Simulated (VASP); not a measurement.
**Ga32O47 (a cell with a defect): single point with PBE**

Ga32O47 (a cell with a defect):

```xyz
79
Lattice="5.0580 2.9202 9.0826 -5.0580 2.9202 9.0826 0.0000 -5.8404 9.0826" Properties=species:S:1:pos:R:3 pbc="T T T"
Ga   -0.1133   -0.0255   11.5586
Ga    0.0099   -0.0116    8.7201
Ga    0.0001    0.0033    1.9625
Ga    0.0513    0.0615    4.8444
Ga    0.0091   -2.9047   16.2226
Ga   -0.0198   -2.8462   13.3355
Ga    0.0057   -2.9015    6.4969
Ga   -0.0150   -2.9339    9.3800
Ga   -2.5280    1.4582   16.1913
Ga   -2.5200    1.4517   13.3212
Ga   -2.5250    1.4841    6.5034
Ga   -2.5367    1.4477    9.3859
Ga   -2.4788   -1.5448   20.6644
Ga   -2.5392   -1.4663   17.8145
Ga   -2.5845   -1.4766   11.0503
Ga   -2.5599   -1.4480   13.9399
Ga    2.5102    1.4586   16.2580
Ga    2.5976    1.5947   13.4250
Ga    2.5338    1.4430    6.5227
Ga    2.5382    1.4654    9.3957
Ga    2.5532   -1.4434   20.7516
Ga    2.5307   -1.4709   17.8762
Ga    2.5517   -1.5222   10.9619
Ga    2.5571   -1.4923   14.0384
Ga   -0.0208    2.9342   20.7649
Ga    0.0040    2.9148   17.8661
Ga    0.0408    2.8910   11.0578
Ga   -0.0038    2.9287   13.9447
Ga   -0.0030   -0.0068   25.2879
Ga   -0.0135    0.0076   22.3858
Ga   -0.0181    0.0191   15.6083
Ga    0.0126   -0.0278   18.4761
O     0.8070    1.6499    5.6446
O     0.9918   -1.4378    5.6725
O    -1.7168   -0.0935    5.6994
O    -0.7726   -1.6057    7.9278
O     1.7663    0.1307    7.9324
O    -0.9781    1.4604    7.9459
O     0.7632   -1.3123   10.1830
O     1.0112   -4.3684   10.2388
O    -1.7658   -3.0481   10.2222
O    -0.7357   -4.4665   12.4944
O     1.6746   -2.3542   12.5083
O    -1.0402   -1.4350   12.4912
O    -1.7282    3.0133   10.2083
O    -1.5655   -0.0309   10.1922
O    -4.3005    1.3236   10.2194
O    -3.3191   -0.1195   12.4929
O    -0.7437    1.5653   12.4921
O    -3.5038    2.9335   12.4840
O    -1.7718    0.1338   14.7691
O    -1.5376   -2.8922   14.7711
O    -4.3130   -1.5832   14.7635
O    -3.3004   -3.0576   17.0347
O    -0.7745   -1.3249   17.0507
O    -3.5271    0.0044   17.0317
O     3.3040    3.0534   10.2292
O     3.4741    0.0061   10.2762
O     0.7978    1.2894   10.2665
O     4.2903    1.6173   12.4923
O     1.5492    2.9306   12.5038
O     3.2720    0.1502   14.7268
O     3.5254   -2.9454   14.7691
O     0.7677   -1.5490   14.8211
O     1.7616   -3.0604   17.0557
O     4.2818   -1.3333   17.0261
O     1.5349   -0.0028   17.0530
O     0.7700    4.5168   14.7641
O     1.0050    1.4559   14.7467
O    -1.7545    2.7861   14.7608
O    -0.7786    1.3296   17.0463
O     1.7578    3.0542   17.0304
O    -0.9931    4.3709   17.0463
O     0.7316    1.5838   19.3008
O     0.9983   -1.4759   19.3133
O    -1.7579   -0.1762   19.3130
O    -0.7786   -1.5911   21.5782
O     1.7456    0.1345   21.5714
O    -1.0241    1.4945   21.5794
```

* Program: VASP 6.6.1
* Task: single point
* Functional: PBE
* Potentials or basis: VASP PAW PBE potentials, release 64 (Ga_d, O)
* Cutoff: 520 eV
* k mesh: 1 × 1 × 1
* Occupations: fermi-dirac, width 0.01 eV
* Spin: no spin polarisation

```json
{"Pressure": "3.7 GPa", "Largest force": "0.958 eV/Å", "Band gap on the k mesh": "1.82 eV"}
```

Forces on the atoms (eV/Å):
```
Ga   0.024  0.095  0.020
Ga  -0.008  0.028 -0.001
Ga   0.017  0.013  0.000
Ga  -0.017 -0.021  0.014
Ga  -0.011 -0.011 -0.026
Ga   0.003 -0.065 -0.028
Ga  -0.010 -0.010 -0.009
Ga   0.004  0.017  0.024
Ga   0.001  0.001  0.011
Ga  -0.025  0.039 -0.017
Ga  -0.006 -0.008 -0.013
Ga  -0.001  0.053  0.017
Ga  -0.104  0.227  0.151
Ga   0.018 -0.008  0.039
Ga   0.006  0.015 -0.013
Ga   0.018  0.000  0.014
Ga   0.006  0.001 -0.014
Ga  -0.064 -0.102 -0.078
Ga   0.000  0.007 -0.011
Ga  -0.003 -0.004  0.029
Ga  -0.022 -0.009  0.013
Ga   0.004  0.010 -0.014
Ga  -0.032  0.021  0.040
Ga  -0.007 -0.040 -0.060
Ga   0.008  0.026  0.000
Ga  -0.002  0.007 -0.003
Ga  -0.066  0.071 -0.023
Ga  -0.007  0.020  0.000
Ga   0.004  0.001  0.017
Ga   0.020  0.016  0.004
Ga   0.012 -0.001 -0.028
Ga   0.002  0.016 -0.004
O   -0.023 -0.015  0.057
O   -0.005 -0.007  0.003
O   -0.012 -0.015  0.007
O    0.009  0.011  0.018
O    0.001  0.000  0.027
O   -0.022  0.010  0.002
O    0.012  0.016  0.085
O   -0.012  0.014 -0.009
O    0.004  0.014  0.004
O   -0.033 -0.024 -0.006
O    0.244 -0.926 -0.048
O    0.086  0.020  0.006
O   -0.043  0.049  0.013
O   -0.017  0.016 -0.015
O   -0.003  0.009  0.007
O    0.019  0.007 -0.004
O   -0.030  0.056  0.011
O   -0.013  0.028  0.014
O    0.000  0.007 -0.008
O    0.011  0.000 -0.010
O    0.011  0.004 -0.009
O    0.002  0.007 -0.002
O    0.018 -0.008 -0.032
O   -0.001  0.007  0.012
O   -0.003  0.009 -0.002
O   -0.004  0.008  0.004
O   -0.029  0.054 -0.040
O    0.002  0.003  0.003
O   -0.015  0.003 -0.007
O   -0.003 -0.029  0.011
O    0.032  0.001  0.042
O    0.026  0.036 -0.122
O   -0.005  0.013 -0.027
O    0.008  0.011  0.000
O    0.003  0.006 -0.013
O    0.006  0.008 -0.007
O   -0.011  0.011  0.006
O   -0.004  0.010  0.005
O    0.008  0.007  0.000
O    0.009  0.010 -0.009
O   -0.005  0.007  0.007
O   -0.001  0.009  0.005
O    0.006  0.026  0.001
O    0.022  0.030 -0.046
O   -0.003  0.031 -0.002
O    0.024  0.017  0.004
O   -0.032  0.033  0.012
```

Stress tensor (GPa, compression positive):
```
 4.16 -0.17 -0.02
-0.17  3.78  0.24
-0.02  0.24  3.02
```

Levels at points of the mesh, in eV from the valence-band top:
```csv
k point,band 345,band 346,band 347,band 348,band 349,band 350,band 351,band 352,band 353,band 354
"(0.00, 0.00, 0.00)",-2.03,-2.02,-2.01,-1.98,0.00,1.82,2.87,3.35,3.54,3.63
```

Wall time 17 min on 1 thread of AMD EPYC 7R43 64-Core Processor (Zen 3) (shared host), peak memory 0.93 GiB.

Caveat: the k points lie up to 0.75 Å⁻¹ apart.
